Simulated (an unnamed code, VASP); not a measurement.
# Two plane-wave programs on Mn

```xyz
2
Lattice="2.4814 0.0000 0.0000 -1.2407 2.1490 0.0000 0.0000 0.0000 4.0135" Properties=species:S:1:pos:R:3 pbc="T T T"
Mn    0.0000    1.4327    3.0101
Mn    1.2407    0.7163    1.0034
```

Alike in both runs: task single point; functional PBE; k mesh 20 × 20 × 10; occupations gaussian, width 0.05 eV; no spin polarisation.

|  | VASP | unnamed code |
| --- | --- | --- |
| version | VASP 6.6.1 | unnamed code |
| potentials or method | VASP PAW PBE potentials, release 64 (Mn_pv) | scalar-relativistic, plane waves, PAW |
| plane-wave cutoff (eV) | 520 | 420 |
| valence electrons in the cell | 26 | 30 |

The unnamed code gave:

| Item | Value |
| --- | --- |
| gap on the k mesh at the Fermi level (eV) | none |
| pressure (GPa) | 0.0 |
| traceless stress, the component that is largest in VASP (GPa) | 0.00 |

Task: Which values does VASP return?

Result: gap on the k mesh at the Fermi level (eV): none; pressure (GPa): -0.1; traceless stress, the component that is largest in VASP (GPa): -0.11.

A gap of «none» marks a metal or a gap that the smearing closes. VASP's potentials hold 26 valence electrons a cell and the unnamed code's 30, so a difference there can come from the potentials and not from the codes.
